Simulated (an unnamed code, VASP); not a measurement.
**LaPPd3: VASP beside the unnamed code**

```
CELL_PARAMETERS angstrom
-4.53286 4.53286 4.53286
4.53286 -4.53286 4.53286
4.53286 4.53286 -4.53286
ATOMIC_POSITIONS crystal
La 0.00000 0.00000 0.00000
La 0.00000 0.50000 0.50000
La 0.50000 0.00000 0.50000
La 0.50000 0.50000 0.00000
Pd 0.31823 0.31823 0.54114
Pd 0.68177 0.22290 0.00000
Pd 0.77710 0.77710 0.45886
Pd 0.22290 0.68177 0.00000
Pd 0.54114 0.31823 0.31823
Pd 0.00000 0.68177 0.22290
Pd 0.45886 0.77710 0.77710
Pd 0.00000 0.22290 0.68177
Pd 0.31823 0.54114 0.31823
Pd 0.22290 0.00000 0.68177
Pd 0.77710 0.45886 0.77710
Pd 0.68177 0.00000 0.22290
P 0.62130 0.62130 0.62130
P 0.37870 0.00000 0.00000
P 0.00000 0.00000 0.37870
P 0.00000 0.37870 0.00000
```

Alike in both runs: functional r2SCAN; k mesh 6 × 6 × 6; occupations gaussian, width 0.1 eV; no spin polarisation.

The unnamed code relaxed the structure, and its values are those at the end. VASP's run is a single point on that final structure, the one shown.

|  | VASP | unnamed code |
| --- | --- | --- |
| version | VASP 6.6.1 | unnamed code |
| potentials or method | VASP PAW PBE potentials, release 64 (La, Pd, P) | scalar-relativistic, plane waves, PAW |
| plane-wave cutoff (eV) | 520 | 500 |
| valence electrons in the cell | 184 | 280 |

```tsv
	VASP	unnamed code	unnamed code less VASP
gap on the k mesh at the Fermi level (eV)	none	none	-
pressure (GPa)	0.0	0.0	-0.05
rms of the force components (eV/Å)	0.011	0.000	-0.0106
```

VASP's potentials were made for PBE, not for r2SCAN. A gap of «none» marks a metal or a gap that the smearing closes. With one functional, cell and mesh, what is left measures potentials, basis and numerics. VASP's potentials hold 184 valence electrons a cell and the unnamed code's 280, so a difference there can come from the potentials and not from the codes.

Spin-orbit coupling is off throughout.

Cost of the runs:

|  | VASP | unnamed code |
| --- | --- | --- |
| wall time | not given | 5.8 min |
| run on | 1 MPI rank | 8 threads |
| processor | Intel Xeon 8481C | Intel Xeon at 2.5 GHz (Skylake/Cascade Lake) |
| GPUs | 1 NVIDIA H100 GPU | none |
| launch command | `mpirun -np 1 vasp_std > vasp.out` | `dft run input.yaml --threads 8 --pin off --max-ram 22528MiB --backend cpu --events-out ev --progress --plain --runs-dir out` |

Each run was timed once on a host shared with other jobs, which can slow it. The unnamed code's time covers its whole relaxation, of 7 steps. The unnamed code was a development build. These times show the scale of the cost.
